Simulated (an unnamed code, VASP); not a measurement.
ZrO2 in VASP and in the unnamed code

Contents of INCAR:

```
  PREC = Accurate
  ENCUT = 520
  EDIFF = 1E-8
  ISMEAR = -1
  SIGMA = 0.01
  LREAL = F
  LASPH = T
  NELM = 120
  ALGO = Normal
  ISIF = 2
  LWAVE = F
  LCHARG = F
  GGA = PS
  LEFG = T
  NBANDS = 33
  GGA_COMPAT = F
```

Contents of KPOINTS:

```
Automatic mesh
0
Gamma
  6 6 4
```

The input POSCAR:

```
ZrO2
1.0
    3.4882170000      0.0000000000      0.0000000000
    0.0000000000      3.4882170000      0.0000000000
    0.0000000000      0.0000000000      5.1770000000
Zr O
2 4
Direct
    0.0000000000      0.0000000000      0.0000000000
    0.5000000000      0.5000000000      0.5000000000
    0.0000000000      0.5000000000      0.2030000000
    0.0000000000      0.5000000000      0.7030000000
    0.5000000000      0.0000000000      0.2970000000
    0.5000000000      0.0000000000      0.7970000000
```

Input for the unnamed code:

```yaml
crystal:
  lattice:
    - [3.488217, 0.0, 0.0]
    - [0.0, 3.488217, 0.0]
    - [0.0, 0.0, 5.177]
  atoms:
    - { symbol: Zr, position: [0.0, 0.0, 0.0] }
    - { symbol: Zr, position: [0.5, 0.5, 0.5] }
    - { symbol: O, position: [0.0, 0.5, 0.203] }
    - { symbol: O, position: [0.0, 0.5, 0.703] }
    - { symbol: O, position: [0.5, 0.0, 0.297] }
    - { symbol: O, position: [0.5, 0.0, 0.797] }
kpoints:
  mp_grid: { grid: [6, 6, 4] }
scf:
  occupations: { method: fermi_dirac, width: 0.01 }
hamiltonian:
  xc: pbesol
  pseudopotentials: { kind: all_electron, datasets: crystal }
output:
  forces: true
  stress: true
  eigenvalues: true
  efg: { contact_densities: true }
```

Change from the starting cell: equal xx and yy strain of -3 %, crystal datasets.

Alike in both runs: task electric field gradients; functional PBEsol; k mesh 6 × 6 × 4; occupations fermi-dirac, width 0.01 eV; no spin polarisation.

```csv
,VASP,unnamed code
version,VASP 6.6.1,unnamed code
potentials or method,"VASP PAW PBE potentials, release 64 (Zr_sv, O), cutoff 520 eV","all-electron PAW with datasets made for the crystal, scalar-relativistic"
```

The unnamed code gave:

- gap on the k mesh at the Fermi level (eV): 4.22
- pressure (GPa): 15.1
- traceless stress, the component that is largest in VASP (GPa): -7.94
- rms of the force components (eV/Å): 0.075
- size of Vzz on the site where it differs most (V/Å²): 12.7

Task: What did VASP give for the same quantities?

Result: gap on the k mesh at the Fermi level (eV): 4.21; pressure (GPa): 15.9; traceless stress, the component that is largest in VASP (GPa): -8.07; rms of the force components (eV/Å): 0.093; size of Vzz on the site where it differs most (V/Å²): 13.8.

VASP's potentials were made for PBE, not for PBEsol. Atom by atom the forces differ by 0.018 eV/Å (rms over components). The unnamed code ran all-electron here, and VASP with PAW potentials.

How long it took:

|  | VASP | unnamed code |
| --- | --- | --- |
| wall time | not given | 4.3 s |
| run on | 1 core | 2 threads |
| processor | Intel Xeon 8259CL | Intel Xeon 6975P-C (Granite Rapids) |
| launch command | `mpirun -np 1 vasp_std > vasp.out` | `dft run input.yaml --threads 2 --pin off --max-ram 8192MiB --backend cpu --events-out ev --progress --plain --runs-dir out` |

Each run was timed once on a host shared with other jobs, which can slow it. A run may also have computed things that aren't shown. The unnamed code was a development build.
